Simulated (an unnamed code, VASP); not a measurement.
## MgSe in VASP and in the unnamed code

```
CELL_PARAMETERS angstrom
0.00000 2.96843 2.96843
2.96843 0.00000 2.96843
2.96843 2.96843 0.00000
ATOMIC_POSITIONS crystal
Mg 0.00000 0.00000 0.00000
Se 0.25000 0.25000 0.25000
```

Alike in both runs: functional PBEsol; k mesh 8 × 8 × 8; occupations gaussian, width 0.02 eV; no spin polarisation.

The unnamed code relaxed the structure, and its values are those at the end. VASP's run is a single point on that final structure, the one shown.

|  | VASP | unnamed code |
| --- | --- | --- |
| version | VASP 6.6.1 | unnamed code |
| potentials or method | VASP PAW PBE potentials, release 64 (Mg, Se), cutoff 600 eV | scalar-relativistic, plane waves, PAW |
| valence electrons in the cell | 8 | 26 |

```tsv
	VASP	unnamed code	unnamed code less VASP
gap on the k mesh at the Fermi level (eV)	2.52	2.52	-0.002
least direct gap on the mesh (eV)	2.52	2.52	-0.002
pressure (GPa)	0.0	0.0	0.00
```

VASP's potentials were made for PBE, not for PBEsol, and the unnamed code warns of the same on its side. With one functional, cell and mesh, what is left measures potentials, basis and numerics. VASP's potentials hold 8 valence electrons a cell and the unnamed code's 26, so a difference there can come from the potentials and not from the codes.

Run times:

|  | VASP | unnamed code |
| --- | --- | --- |
| wall time | not given | 1.6 s |
| run on | 1 core | 6 threads |
| processor | Intel Xeon Platinum 8488C (Sapphire Rapids) | Intel Xeon 6975P-C (Granite Rapids) |
| launch command | `mpirun -np 1 vasp_std > vasp.out` | `dft run input.yaml --threads 6 --pin off --max-ram 17408MiB --backend cpu --events-out ev --progress --plain --runs-dir out` |

Each run was timed once on a shared host, so it is rough. The unnamed code's time covers its whole relaxation, of 4 steps. The unnamed code was a development build.
